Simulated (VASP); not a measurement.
Input of a VASP 6.6.1 run:

INCAR

```
SYSTEM = Hf
PREC = Accurate ; ENCUT = 520
EDIFF = 1E-6 ; ISMEAR = -1
SIGMA = 0.03 ; LREAL = .False.
LASPH = .True. ; NELM = 100
ALGO = Normal ; ISIF = 2
LWAVE = .False. ; LCHARG = .True.
GGA = PE ; LELF = .True.
LVHAR = .True. ; NBANDS = 17
```

File KPOINTS:

```
regular mesh
0
Gamma
  10 10 10
  0 0 0
```

The input POSCAR:

```
Hf
1.0
    0.0245252772      3.2700369591      3.2700369591
    3.2700369591      0.0245252772      3.2700369591
    3.2945622363      3.2945622363      0.0000000000
Hf
2
Direct
    0.0000000000      0.0000000000      0.0000000000
    0.2500000000      0.2500000000      0.2500000000
```

Potentials or basis: VASP PAW PBE potentials, release 64 (Hf_pv).

Launch:

```sh
$ cat potpaw_PBE.64/Hf_pv/POTCAR > POTCAR
$ mpirun -np 1 vasp_std > vasp.out
```

Question: Estimate the largest force.

Answer: 0.159 eV/Å.

Question: What does it give for the pressure?

Answer: -0.2 GPa.

Question: Predict the band gap on the k mesh.

Answer: Zero (band 10 reaches 1.90 eV, above the bottom of band 11 at 1.20 eV).

Stress tensor (GPa, compression positive):
```
-0.22 -0.21  0.00
-0.21 -0.22  0.00
 0.00  0.00 -0.21
```

Caveat: the cell differs from its parent crystal (xy shear strain of +1.5 %); spin-orbit coupling is left out, which moves the levels of the heavy elements.

Time and hardware: the PBE single point behind this (2 atoms in its input) took 2.8 min of wall time on one MPI rank of Intel Xeon Platinum 8259CL (Skylake/Cascade Lake). The host was shared with other jobs, which can slow a run.
